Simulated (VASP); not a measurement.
## Ir: single point with LDA

Crystal: Ir.

```
CELL_PARAMETERS angstrom
2.70524 0.00000 0.00000
-1.35262 2.34281 0.00000
0.00000 0.00000 4.38624
ATOMIC_POSITIONS crystal
Ir 0.66667 0.33333 0.75000
Ir 0.33333 0.66667 0.25000
```

This isn't the form of Ir at room conditions, which is fcc.

```
Program                : VASP 6.6.1
Task                   : single point
Functional             : LDA
Potentials or basis    : VASP PAW LDA potentials, release 64 (Ir_sv_GW)
Cutoff                 : 560 eV
k mesh                 : 21 × 21 × 12
Occupations            : gaussian, width 0.15 eV
Spin                   : collinear spin
Starting moments       : [0.4, 0.4] μB
Fixed moment           : 0.8 μB
Dipole correction      : no
Further INCAR settings : ALGO = Normal; EDIFF = 1e-06; NBANDS = 28
```

```yaml
Pressure: 1.1 GPa
Net_moment: 0.80 μB per cell
Site_moments: Ir +0.40 μB
Valence_electrons_inside_the_program's_atomic_spheres: Ir 16.36
```

Stress tensor (GPa, compression positive):
```
1.36 0.00 0.00
0.00 1.36 0.00
0.00 0.00 0.68
```

It took 7.4 min on 1 thread of Intel(R) Xeon(R) Platinum 8259CL CPU @ 2.50GHz (Skylake/Cascade Lake) (shared host), peak memory 0.47 GiB.

Caveat: the total moment is fixed, so each spin has its own Fermi level and the state may be an excited one.
